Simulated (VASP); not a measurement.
Input of a VASP 6.6.1 run:

INCAR

```
SYSTEM = TiC
ALGO     = Normal         ! electronic algorithm
EDIFF    = 1E-8           ! SCF threshold, eV
ENCUT    = 520            ! plane-wave cutoff, eV
GGA      = PE             ! functional
ISIF     = 2              ! what is computed and relaxed
ISMEAR   = -1             ! smearing method
LASPH    = .True.         ! aspherical terms in the spheres
LCHARG   = .False.        ! write CHGCAR
LEFG     = .True.       
LREAL    = .False.        ! projectors in reciprocal space
LWAVE    = .False.        ! write WAVECAR
NBANDS   = 15             ! bands
NELM     = 60             ! most SCF steps
PREC     = Accurate       ! precision mode
SIGMA    = 0.05           ! smearing width, eV
```

The input KPOINTS:

```
k-points
0
Gamma
  15 15 15
  0 0 0
```

The input POSCAR:

```
TiC
1.0
    0.0000000000      2.3641273733      2.3641273733
    2.3641273733      0.0000000000      2.3641273733
    2.3641273733      2.3641273733      0.0000000000
Ti C
1 1
Direct
    0.0253793432      0.0253793432     -0.0253793432
    0.2500000000      0.2500000000      0.2500000000
```

Potentials or basis: VASP PAW PBE potentials, release 64 (Ti_sv, C).

Command:

```sh
$ cat potpaw_PBE.64/Ti_sv/POTCAR potpaw_PBE.64/C/POTCAR > POTCAR
$ mpirun -np 1 vasp_std > vasp.out
```

(1) Estimate the pressure.

(2) Estimate the largest force.

Results:

(1) 1.2 GPa.

(2) 1.273 eV/Å.

Caveat: the cell differs from its parent crystal (atom 1 (Ti) moved by [0.0, 0.0, 0.12] A); without QUAD_EFG the Cq values of the log hold for a quadrupole moment of 1 mb, not for the nuclei; forces of over 1 eV/Å act on the atoms, so gaps and moduli don't describe the material at rest.

The VASP run behind this (2 atoms in its input) took 6.1 min (wall time) on one MPI rank of Intel Xeon Platinum 8259CL (Skylake/Cascade Lake). The host was shared, so the time is rough.
